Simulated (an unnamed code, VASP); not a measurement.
# One calculation of Mo, two programs

```
CELL_PARAMETERS angstrom
-1.58024 1.58024 1.58024
1.58024 -1.58024 1.58024
1.58024 1.58024 -1.58024
ATOMIC_POSITIONS crystal
Mo 0.00000 0.00000 0.00000
```

Alike in both runs: functional PBE; k mesh 18 × 18 × 18; occupations methfessel-paxton of order 1, width 0.2 eV; no spin polarisation.

The unnamed code relaxed the structure, and its values are those at the end. VASP's run is a single point on that final structure, the one shown.

```csv
,VASP,unnamed code
version,VASP 6.6.1,unnamed code
potentials or method,"VASP PAW PBE potentials, release 64 (Mo_sv)","scalar-relativistic, plane waves, PAW"
plane-wave cutoff (eV),500,420
valence electrons in the cell,14,14
```

```csv
,VASP,unnamed code,unnamed code less VASP
gap on the k mesh at the Fermi level (eV),none,none,-
pressure (GPa),0.5,0.0,-0.53
```

A gap of «none» marks a metal or a gap that the smearing closes.

How long it took:

|  | unnamed code | VASP |
| --- | --- | --- |
| wall time | 5.7 s | not given |
| run on | 1 thread | 1 core |
| processor | Intel Xeon 6975P-C (Granite Rapids) | Intel Xeon 8259CL |
| launch command | `dft run input.yaml --threads 1 --pin off --max-ram 3072MiB --backend cpu --events-out ev --progress --plain --runs-dir out` | `mpirun -np 1 vasp_std > vasp.out` |

Each run was timed once on a host shared with other jobs, which can slow it. The unnamed code's time covers its whole relaxation, of 5 steps. The unnamed code was a development build.
